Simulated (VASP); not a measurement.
# Mn (P6_3/mmc) in VASP: a series of runs

Runs on Mn. Level: PBE. Tasks: relaxation of shape and atoms at fixed volume.

All numbers are computed with VASP 6.6.1; they aren't measurements. Logs are shortened: lines on timing, memory, paths and dates and some standing lists are left out, and cuts for length are marked.

### 1 The cell of the first run

It takes space group P6_3/mmc (No. 194, hexagonal). The conventional cell has a = 2.506 Å, b = 2.506 Å, c = 4.055 Å, α = 90.00°, β = 90.00°, γ = 120.00°. Mn (site symmetry -6m2) has 12 Mn at 2.49 to 2.51 Å within 3.3 Å.

This isn't the form of Mn at room conditions, which is a 58-atom cubic cell.

### 2 Relaxation of shape and atoms at fixed volume, PBE (11.03 Å³/atom)

INCAR reads:

```
PREC = Accurate ; ENCUT = 600
EDIFF = 1E-6 ; ISMEAR = 0
SIGMA = 0.1 ; LREAL = False
LASPH = True ; NELM = 60
ALGO = Fast ; ISIF = 4
LWAVE = False ; LCHARG = False
GGA = PE ; IBRION = 2
NSW = 50 ; EDIFFG = -0.01
```

KPOINTS reads:

```
regular mesh
0
Gamma
  21 21 10
```

POSCAR reads:

```
Mn
1.0
    2.5058312166      0.0000000000      0.0000000000
   -1.2529156083      2.1701134912      0.0000000000
    0.0000000000      0.0000000000      4.0553322076
Mn
2
Direct
    0.6666666667      0.3333333333      0.7500000000
    0.3333333333      0.6666666667      0.2500000000
```

Potentials or basis: VASP PAW PBE potentials, release 64 (Mn_pv).

On the command line:

```console
cat potpaw_PBE.64/Mn_pv/POTCAR > POTCAR
mpirun -np 1 vasp_std > vasp.out
```

OUTCAR:

```text
PREC = Accurate
   ENCUT = 600
   EDIFF = 1E-6
   ISMEAR = 0
   LREAL = False
   LASPH = True
   NELM = 60
   ISIF = 4
   GGA = PE
   IBRION = 2
   NSW = 50
   EDIFFG = -0.01

 ion  position               nearest neighbor table
   1  0.667  0.333  0.750-   2 2.49   2 2.49   2 2.49   2 2.49   2 2.49   2 2.49
   2  0.333  0.667  0.250-   1 2.49   1 2.49   1 2.49   1 2.49   1 2.49   1 2.49

  LATTYP: Found a hexagonal cell.
 ALAT       =     2.5058312166
 C/A-ratio  =     1.6183580844

  Lattice vectors:

 A1 = (   2.5058312166,   0.0000000000,   0.0000000000)
 A2 = (  -1.2529156083,   2.1701134912,   0.0000000000)
 A3 = (   0.0000000000,   0.0000000000,   4.0553322076)

Analysis of symmetry for initial positions (statically):
=====================================================================
 Subroutine PRICEL returns:
 Original cell was already a primitive cell.

 Routine SETGRP: Setting up the symmetry group for a
 hexagonal supercell.

 Subroutine GETGRP returns: Found 24 space group operations
 (whereof 12 operations were pure point group operations)
 out of a pool of 24 trial point group operations.

The static configuration has the point symmetry D_3d.
 The point group associated with its full space group is D_6h.

Analysis of symmetry for dynamics (positions and initial velocities):
=====================================================================
 Subroutine PRICEL returns:
 Original cell was already a primitive cell.

 Routine SETGRP: Setting up the symmetry group for a
 hexagonal supercell.

 Subroutine GETGRP returns: Found 24 space group operations
 (whereof 12 operations were pure point group operations)
 out of a pool of 24 trial point group operations.

The dynamic configuration has the point symmetry D_3d.
 The point group associated with its full space group is D_6h.

 Subroutine INISYM returns: Found 24 space group operations
 (whereof 12 operations are pure point group operations),
 and found     1 'primitive' translations

----------------------------------------------------------------------------------------

                                     Primitive cell

  volume of cell :      22.0526

  direct lattice vectors                    reciprocal lattice vectors
     2.505831217  0.000000000  0.000000000     0.399069176  0.230402696  0.000000000
    -1.252915608  2.170113491  0.000000000     0.000000000  0.460805393  0.000000000
     0.000000000  0.000000000  4.055332208     0.000000000  0.000000000  0.246588923

  length of vectors
     2.505831217  2.505831217  4.055332208     0.460805393  0.460805393  0.246588923

  position of ions in fractional coordinates (direct lattice)
     0.666666667  0.333333333  0.750000000
     0.333333333  0.666666667  0.250000000

  ion indices of the primitive-cell ions
   primitive index   ion index
                 1           1
                 2           2

----------------------------------------------------------------------------------------

 KPOINTS: regular mesh

Automatic generation of k-mesh.
 Grid dimensions read from file:
 generate k-points for:   21   21   10

 Generating k-lattice:

  Cartesian coordinates                     Fractional coordinates (reciprocal lattice)
     0.019003294  0.010971557  0.000000000     0.047619048 -0.000000000  0.000000000
     0.000000000  0.021943114  0.000000000     0.000000000  0.047619048  0.000000000
     0.000000000  0.000000000  0.024658892     0.000000000  0.000000000  0.100000000

  Length of vectors
     0.021943114  0.021943114  0.024658892

  Shift w.r.t. Gamma in fractional coordinates (k-lattice)
     0.000000000  0.000000000  0.000000000

 Subroutine IBZKPT returns following result:
 ===========================================

 Found    288 irreducible k-points:

 Following reciprocal coordinates:
            Coordinates               Weight
  0.000000  0.000000  0.000000      1.000000
  0.047619  0.000000  0.000000      6.000000
  0.095238  0.000000  0.000000      6.000000
  0.142857 -0.000000  0.000000      6.000000
  0.190476  0.000000  0.000000      6.000000
  0.238095  0.000000  0.000000      6.000000
[... 16 lines left out ...]
  0.142857  0.095238  0.000000     12.000000
  0.190476  0.095238  0.000000     12.000000
 [... further k-points ...]
   k-points           NKPTS =    288   k-points in BZ     NKDIM =    288   number of bands    NBANDS=     17
   number of dos      NEDOS =    301   number of ions     NIONS =      2
   total plane-waves  NPLWV =  12800
   dimension x,y,z NGX =    20 NGY =   20 NGZ =   32
   dimension x,y,z NGXF=    40 NGYF=   40 NGZF=   64
   ions per type =               2
   NGX,Y,Z   is equivalent  to a cutoff of  13.27, 13.27, 13.12 a.u.
   NGXF,Y,Z  is equivalent  to a cutoff of  26.54, 26.54, 26.24 a.u.
 SYSTEM =  unknown system
   PREC   = accura    normal or accurate (medium, high low for compatibility)
   ISTART =      0    job   : 0-new  1-cont  2-samecut
   ICHARG =      2    charge: 1-file 2-atom 10-const
   ISPIN  =      1    spin polarized calculation?
   LNONCOLLINEAR =      F non collinear calculations
   LSORBIT =      F    spin-orbit coupling
   LASPH  =      T    aspherical Exc in radial PAW
   ENCUT  =  600.0 eV  44.10 Ry    6.64 a.u.   5.00  5.00  8.10*2*pi/ulx,y,z
   NELM   =     60;   NELMIN=  2; NELMDL= -5     # of ELM steps
   EDIFF  = 0.1E-05   stopping-criterion for ELM
   LREAL  =      F    real-space projection
   EDIFFG = -.1E-01   stopping-criterion for IOM
   NSW    =     50    number of steps for IOM
   IBRION =      2    ionic relax: 0-MD 1-quasi-New 2-CG
   NFREE  =      1    steps in history (QN), initial steepest desc. (CG)
   ISIF   =      4    stress and relaxation
   ISYM   =      2    0-nonsym 1-usesym 2-fastsym
   POTIM  = 0.5000    time-step for ionic-motion
   TEBEG  =    0.0;   TEEND  =   0.0 temperature during run
   PSTRESS=    0.0 pullay stress
   NELECT =      26.0000    total number of electrons
   NUPDOWN=      -1.0000    fix difference up-down
   EMIN   =  10.00;   EMAX   =-10.00  energy-range for DOS
   EFERMI =   0.00;   METHOD = LEGACY
   ISMEAR =     0;   SIGMA  =   0.10  broadening in eV -4-tet -1-fermi 0-gaus
   EFERMI_NEDOS =   21; number of points for ismear=-14 and -15
   IALGO  =     68    algorithm
   IMIX   =      4    mixing-type and parameters
     AMIX     =   0.40;   BMIX     =  1.00
     AMIX_MAG =   1.60;   BMIX_MAG =  1.00
  volume/ion in A,a.u.               =      11.03        74.41
  Fermi-wavevector in a.u.,A,eV,Ry     =   1.729467  3.268219 40.695808  2.991057
  Thomas-Fermi vector in A             =   2.804207
   LORBIT       =      0    0 simple, 1 ext, 2 COOP (PROOUT), +10 PAW based schemes
   GGA     = PE    functional components
   LHFCALC =     F    Hartree Fock is set to
   AEXX    =    0.0000 exact exchange contribution
   IVDW    =     0    specifies the selected vdW correction
   LEPSILON=     F    determine dielectric tensor
   LRPA    =     F    only Hartree local field effects (RPA)
 conjugate gradient relaxation of ions
 non-spin polarized calculation
 RMM-DIIS sequential band-by-band and
 Gauss-broadening in eV      SIGMA  =   0.10
  energy-cutoff  :      600.00
  volume of cell :       22.05
 maximum number of plane-waves:       764
 NGX is ok and might be reduce to    20
   NGX =  9   NGY =  9   NGZ = 17

 number of electron      26.0000014 magnetization

 Free energy of the ion-electron system (eV)
  ---------------------------------------------------
  ext. energy  EPLUGINS =         0.00000000
  ---------------------------------------------------
  free energy    TOTEN  =       -17.87846244 eV

  energy without entropy =      -17.86302364  energy(sigma->0) =      -17.87074304

 E-fermi :  10.0047     XC(G=0): -13.8643

 val. band max:       10.0007714849   @ k =   0.3333   0.1905   0.4000
 cond. band min:      10.0057283037   @ k =   0.2857  -0.0000   0.5000
 fundamental gap:      0.0049568188
 Fermi energy:        10.0047137623

 k-point     1 :       0.0000    0.0000    0.0000
  band No.  band energies     occupation
      1     -38.2223      2.00000
      2     -37.6147      2.00000
      3     -37.6147      2.00000
      4     -37.5181      2.00000
      5     -37.5181      2.00000
      6     -37.5108      2.00000
[... 9 lines left out ...]
     16      10.7091      0.00000
     17      11.5568      0.00000

 k-point     2 :       0.0476    0.0000    0.0000
  band No.  band energies     occupation
      1     -38.2171      2.00000
      2     -37.6262      2.00000
      3     -37.6184      2.00000
      4     -37.5301      2.00000
      5     -37.5198      2.00000
      6     -37.5127      2.00000
[... 9 lines left out ...]
     16      10.2905      0.00005
     17      12.0894      0.00000

 k-point     3 :       0.0952    0.0000    0.0000
  band No.  band energies     occupation
      1     -38.2018      2.00000
      2     -37.6596      2.00000
      3     -37.6291      2.00000
      4     -37.5647      2.00000
      5     -37.5249      2.00000
      6     -37.5187      2.00000
[... 9 lines left out ...]
     16      10.0386      0.63180
     17      11.6164      0.00000

 k-point     4 :       0.1429   -0.0000    0.0000
  band No.  band energies     occupation
      1     -38.1770      2.00000
      2     -37.7121      2.00000
      3     -37.6455      2.00000
      4     -37.6182      2.00000
      5     -37.5331      2.00000
      6     -37.5286      2.00000
[... 9 lines left out ...]
     16       9.9399      1.64052
     17      11.6728      0.00000

 k-point     5 :       0.1905    0.0000    0.0000
  band No.  band energies     occupation
      1     -38.1440      2.00000
      2     -37.7794      2.00000
      3     -37.6853      2.00000
      4     -37.6660      2.00000
      5     -37.5439      2.00000
      6     -37.5427      2.00000
[... 9 lines left out ...]
     16      10.2157      0.00285
     17      11.7304      0.00000

 k-point     6 :       0.2381    0.0000    0.0000
  band No.  band energies     occupation
      1     -38.1045      2.00000
      2     -37.8555      2.00000
      3     -37.7595      2.00000
      4     -37.6886      2.00000
      5     -37.5610      2.00000
      6     -37.5565      2.00000
[... 9 lines left out ...]
     16      10.5390      0.00000
     17      11.7815      0.00000

 k-point     7 :       0.2857   -0.0000    0.0000
  band No.  band energies     occupation
      1     -38.0606      2.00000
      2     -37.9338      2.00000
      3     -37.8339      2.00000
      4     -37.7113      2.00000
      5     -37.5831      2.00000
      6     -37.5697      2.00000
[... 9 lines left out ...]
     16      10.8870      0.00000
     17      11.8227      0.00000

 k-point     8 :       0.3333    0.0000    0.0000
  band No.  band energies     occupation
      1     -38.0148      2.00000
      2     -38.0070      2.00000
      3     -37.9022      2.00000
      4     -37.7322      2.00000
      5     -37.6084      2.00000
      6     -37.5823      2.00000
[... 9 lines left out ...]
     16      11.2337      0.00000
     17      11.8535      0.00000
[... 203 lines left out ...]
      1     -38.0904      2.00000
      2     -37.9798      2.00000
      3     -37.9481      2.00000
      4     -37.7618      2.00000
      5     -37.6502      2.00000
      6     -37.6048      2.00000
[... 9 lines left out ...]
     16      11.8635      0.00000
     17      12.3375      0.00000

 k-point    20 :       0.4286    0.0476    0.0000
  band No.  band energies     occupation
      1     -38.1241      2.00000
      2     -38.0094      2.00000
      3     -37.9168      2.00000
      4     -37.7721      2.00000
      5     -37.6720      2.00000
      6     -37.6110      2.00000
[... 9 lines left out ...]
     16      11.8722      0.00000
     17      13.0743      0.00000

 k-point    21 :       0.4762    0.0476    0.0000
  band No.  band energies     occupation
      1     -38.1357      2.00000
      2     -38.0196      2.00000
      3     -37.9047      2.00000
      4     -37.7756      2.00000
      5     -37.6809      2.00000
      6     -37.6132      2.00000
[... 9 lines left out ...]
     16      11.9083      0.00000
     17      13.5495      0.00000

 k-point    22 :       0.0952    0.0952    0.0000
  band No.  band energies     occupation
      1     -38.1626      2.00000
      2     -37.7319      2.00000
      3     -37.6856      2.00000
      4     -37.6203      2.00000
      5     -37.5449      2.00000
      6     -37.5347      2.00000
[... 9 lines left out ...]
     16      10.1225      0.09567
     17      11.6785      0.00000

 k-point    23 :       0.1429    0.0952    0.0000
  band No.  band energies     occupation
      1     -38.1303      2.00000
      2     -37.7891      2.00000
      3     -37.7408      2.00000
      4     -37.6503      2.00000
      5     -37.5606      2.00000
      6     -37.5489      2.00000
[... 9 lines left out ...]
     16      10.4484      0.00000
     17      11.7131      0.00000

 k-point    24 :       0.1905    0.0952    0.0000
  band No.  band energies     occupation
      1     -38.0917      2.00000
      2     -37.8579      2.00000
      3     -37.8002      2.00000
      4     -37.6826      2.00000
      5     -37.5771      2.00000
      6     -37.5672      2.00000
[... 9 lines left out ...]
     16      10.8356      0.00000
     17      11.7459      0.00000

 [... further k-points ...]
[... 5 lines left out ...]
  --------------------------------------------------------------------------------------
  -------------------------------------------------------------------------------------
  Total       -1.0910483     -1.0910483     -1.1194864      0.0000000     -0.0000000      0.0000000
  in kB      -79.2672636    -79.2672636    -81.3333572      0.0000000     -0.0000000      0.0000000
  external PRESSURE =     -79.9559614 kB  Pullay stress =       0.0000000 kB

 VOLUME and BASIS-vectors are now :
 -----------------------------------------------------------------------------
  energy-cutoff  :      600.00
  volume of cell :       22.05
      direct lattice vectors                 reciprocal lattice vectors
     2.505831217  0.000000000  0.000000000     0.399069176  0.230402696  0.000000000
    -1.252915608  2.170113491  0.000000000     0.000000000  0.460805393  0.000000000
     0.000000000  0.000000000  4.055332208     0.000000000  0.000000000  0.246588923

 POSITION                                       TOTAL-FORCE (eV/Angst)
 -----------------------------------------------------------------------------------
      1.25292      0.72337      3.04150        -0.000000      0.000000      0.000000
     -0.00000      1.44674      1.01383         0.000000      0.000000      0.000000
 -----------------------------------------------------------------------------------
    total drift:                               -0.000000      0.000000     -0.000000

  FREE ENERGIE OF THE ION-ELECTRON SYSTEM (eV)
  ---------------------------------------------------
  free  energy   TOTEN  =       -17.8784624431 eV

  energy  without entropy=      -17.8630236384  energy(sigma->0) =      -17.87074304

 reached required accuracy - stopping structural energy minimisation
```

It took 60 s on 1 thread of AMD EPYC 9R45 (Zen 5), shared host; peak memory 0.19 GiB.

Results:

```yaml
Free_energy: -17.8785 eV
Pressure_after_relaxing: -8.0 GPa
Band_gap_on_the_k_mesh: zero (bands 13 and 14 overlap by 2.07 eV)
```

Stress tensor (GPa, compression positive):
```
-7.93  0.00  0.00
 0.00 -7.93  0.00
 0.00  0.00 -8.13
```

Final structure:
```
Mn
1.0
     2.50583    0.00000    0.00000
    -1.25292    2.17011    0.00000
     0.00000    0.00000    4.05533
Mn
2
Direct
  0.66667 0.33333 0.75000
  0.33333 0.66667 0.25000
```

Caveat: the run has no spin polarisation. Spin polarisation is off, so any magnetic state and its effect on volume and gap are missing.

(Part 1 of 2 ends here.)
